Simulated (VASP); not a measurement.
WS2: band structure with PBEsol

The system is WS2, a sheet with vacuum.

```xyz
3
Lattice="3.1580 0.0000 0.0000 -1.5790 -2.7349 0.0000 0.0000 0.0000 -19.1304" Properties=species:S:1:pos:R:3 pbc="T T T"
S     0.0000    0.0000   -8.0000
S     1.5790   -2.7349  -11.1304
W     1.5790   -0.9116   -9.5840
```

| Item | Value |
| --- | --- |
| Program | VASP 6.6.1 |
| Task | band structure |
| Functional | PBEsol |
| Potentials or basis | VASP PAW PBE potentials, release 64 (S, W_sv) |
| Cutoff | 300 eV |
| k mesh | 7 × 7 × 1 |
| Occupations | gaussian, width 0.03 eV |
| Spin | non-collinear spin, zero start, spin-orbit coupling |
| Starting moments | [[0.0, 0.0, 0.0], [0.0, 0.0, 0.0], [0.0, 0.0, 0.0]] μB |
| Tolerance level | screening |
| Dipole correction | yes |
| Purpose | bands |
| Route | KPOINTS_OPT |
| Further INCAR settings | ALGO = Normal; EDIFF = 1e-06; NBANDS = 52; NELMDL = -8 |

| Item | Value |
| --- | --- |
| Largest force | 0.618 eV/Å |
| Net moment | 0.00 μB per cell |
| Valence electrons inside the program's atomic spheres | S 3.70, 3.71; W 12.08 |

Forces on the atoms (eV/Å):
```
S    0.000  0.000 -0.307
S    0.000  0.000 -0.311
W    0.000  0.000  0.618
```

Moments on the atoms (μB; x, y, z):
```
S   0.00 0.00 0.00
S   0.00 0.00 0.00
W   0.00 0.00 0.00
```

It took 3.5 min on 2 MPI ranks on Intel(R) Xeon(R) 6975P-C (Granite Rapids) (shared host), peak memory 0.37 GiB a rank.

Caveat: the PAW data sets were made with another functional, which shifts forces and pressure a little.
